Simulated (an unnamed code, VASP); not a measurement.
# SiC in VASP and in the unnamed code

The input INCAR:

```
SYSTEM = SiC
PREC     = Accurate       ! precision mode
ENCUT    = 600            ! plane-wave cutoff, eV
EDIFF    = 1E-6           ! SCF threshold, eV
ISMEAR   = 0              ! smearing method
SIGMA    = 0.05           ! smearing width, eV
LREAL    = .False.        ! projectors in reciprocal space
LASPH    = .True.         ! aspherical terms in the spheres
NELM     = 120            ! most SCF steps
ALGO     = Normal         ! electronic algorithm
ISIF     = 2              ! what is computed and relaxed
LWAVE    = .False.        ! write WAVECAR
LCHARG   = .False.        ! write CHGCAR
GGA      = CA             ! functional
NBANDS   = 16             ! bands
GGA_COMPAT= .False.
```

File KPOINTS:

```
Automatic mesh
0
Gamma
  10 10 6
  0 0 0
```

File POSCAR:

```
SiC
1.0
    0.0000000000     -2.1644105396     -2.3159192774
    0.0000000000      2.1644105396     -2.3159192774
    4.3288210792      0.0000000000      0.0000000000
Si C
2 2
Direct
    0.5110884694      0.5110884694      0.5000000000
   -0.0110884694     -0.0110884694      0.0000000000
    0.0075067962      0.4924932038      0.2500000000
    0.4924932038      0.0075067962      0.7500000000
```

Input for the unnamed code:

```yaml
crystal:
  lattice:
    - [0.0, -2.1644105396, -2.3159192774]
    - [0.0, 2.1644105396, -2.3159192774]
    - [4.3288210792, 0.0, 0.0]
  atoms:
    - { symbol: Si, position: [0.5110884694, 0.5110884694, 0.5] }
    - { symbol: Si, position: [-0.0110884694, -0.0110884694, 0.0] }
    - { symbol: C, position: [0.0075067962, 0.4924932038, 0.25] }
    - { symbol: C, position: [0.4924932038, 0.0075067962, 0.75] }
basis:
  ecutwfc: 520.0
kpoints:
  mp_grid: { grid: [10, 10, 6] }
hamiltonian:
  xc: lda
  pseudopotentials: { kind: paw, paw: { folder: soft_1 } }
scf:
  occupations: { method: gaussian, width: 0.05 }
output:
  forces: true
  stress: true
  eigenvalues: true
  write_density: true
  write_potential: true
  elf: true
  volumetric_format: npy
```

Change from the starting cell: mode 4 frozen in at -0.048 Å, normal strain along y +0.0700.

Alike in both runs: task single point; functional LDA; k mesh 10 × 10 × 6; occupations gaussian, width 0.05 eV; no spin polarisation.

```csv
,VASP,unnamed code
version,VASP 6.6.1,unnamed code
potentials or method,"VASP PAW LDA potentials, release 64 (Si, C), cutoff 600 eV","scalar-relativistic, plane waves, PAW"
valence electrons in the cell,16,16
```

VASP gave:

| Property | Result |
| --- | --- |
| gap on the k mesh at the Fermi level (eV) | 0.97 |
| least direct gap on the mesh (eV) | 0.99 |
| pressure (GPa) | -13.7 |
| traceless stress, the component that is largest in VASP (GPa) | -13.19 |
| rms of the force components (eV/Å) | 0.279 |

Question: Estimate the unnamed code's values.

Answer: gap on the k mesh at the Fermi level (eV): 0.99; least direct gap on the mesh (eV): 1.00; pressure (GPa): -13.9; traceless stress, the component that is largest in VASP (GPa): -13.19; rms of the force components (eV/Å): 0.279.

LDA's correlation is that of Perdew and Zunger in VASP and of Perdew and Wang (1992) in the unnamed code. Atom by atom the forces differ by 0.001 eV/Å (rms over components).

Time and hardware:

- unnamed code: 3.7 s of wall time on 1 thread of an AMD EPYC 9R45 (Zen 5), started by `dft run input.yaml --threads 1 --pin off --max-ram 2048MiB --backend cpu --events-out ev --progress --plain --runs-dir out`.

Each run was timed once on a host shared with other jobs, which can slow it. A time includes anything else that the run computed. The unnamed code was a development build.
